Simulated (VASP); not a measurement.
Input of a VASP 6.6.1 run:

The input INCAR:

```
  PREC = Accurate
  ENCUT = 520
  EDIFF = 1E-7
  ISMEAR = -1
  SIGMA = 0.02
  LREAL = False
  LASPH = True
  NELM = 80
  ALGO = Normal
  ISIF = 2
  LWAVE = False
  LCHARG = False
  GGA = PE
  NBANDS = 15
```

File KPOINTS:

```
regular mesh
0
Gamma
  8 8 8
```

Contents of POSCAR:

```
KCl
1.0
    0.0367947244      3.1448482400      3.1448482400
    3.1448482400      0.0367947244      3.1448482400
    3.1816429644      3.1816429644      0.0000000000
K Cl
1 1
Direct
    0.0000000000      0.0000000000      0.0000000000
    0.5000000000      0.5000000000      0.5000000000
```

Potentials or basis: VASP PAW PBE potentials, release 64 (K_sv, Cl).

Launch:

```sh
$ cat potpaw_PBE.64/K_sv/POTCAR potpaw_PBE.64/Cl/POTCAR > POTCAR
$ mpirun -np 1 vasp_std > vasp.out
```

**Question.** What does it give for the pressure?

**Answer.** 0.8 GPa.

**Question.** What does it give for the band gap on the k mesh?

**Answer.** 5.17 eV.

Stress tensor (GPa, compression positive):
```
 0.81 -0.15  0.00
-0.15  0.81  0.00
 0.00  0.00  0.81
```

Caveat: the cell differs from its parent crystal (shear xy strain +2.3%). A k mesh can miss the band edges.

Cost: the PBE single point behind this (2 atoms in its input) took 53 s of wall time on one MPI rank of Intel Xeon Platinum 8559C (Emerald Rapids). The host was shared with other jobs.
